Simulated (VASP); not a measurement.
A run of VASP 6.6.1 is set up as follows.

File INCAR:

```
SYSTEM = BP
ALGO = Normal
EDIFF = 1E-6
ENCUT = 520
GGA = PE
ISIF = 2
ISMEAR = 0
LASPH = .True.
LCHARG = .False.
LREAL = .False.
LWAVE = .False.
NBANDS = 16
NELM = 60
PREC = Accurate
SIGMA = 0.1
```

File KPOINTS:

```
k-points
0
Gamma
  6 6 6
  0 0 0
```

File POSCAR:

```
BP
1.0
   -2.2749722245      0.0001023571     -2.2750615783
   -2.2748747413     -2.2751600221      0.0000022579
   -4.5458337189      2.2712880950      2.2708077303
B P
2 2
Direct
    0.4999833455      0.4999721853      0.5000923951
    0.9999692267      0.9999597397      0.0000916639
    0.6250145618      0.6250302617      0.1249076352
    0.1250328658      0.1250378133      0.6249083058
```

Potentials or basis: VASP PAW PBE potentials, release 64 (B, P).

Run with:

```console
$ cat potpaw_PBE.64/B/POTCAR potpaw_PBE.64/P/POTCAR > POTCAR
$ mpirun -np 1 vasp_std > vasp.out
```

Estimate the band gap on the k mesh.

1.33 eV.

What does it give for the pressure?

-0.1 GPa.

A k mesh can miss the band edges. As with any semilocal functional, this PBE gap is likely too small.

Time and hardware: the PBE single point behind this (4 atoms in its input) needed 22 s of wall time on one MPI rank of Intel Xeon 6975P-C (Granite Rapids). The host was shared with other jobs, which can slow a run.
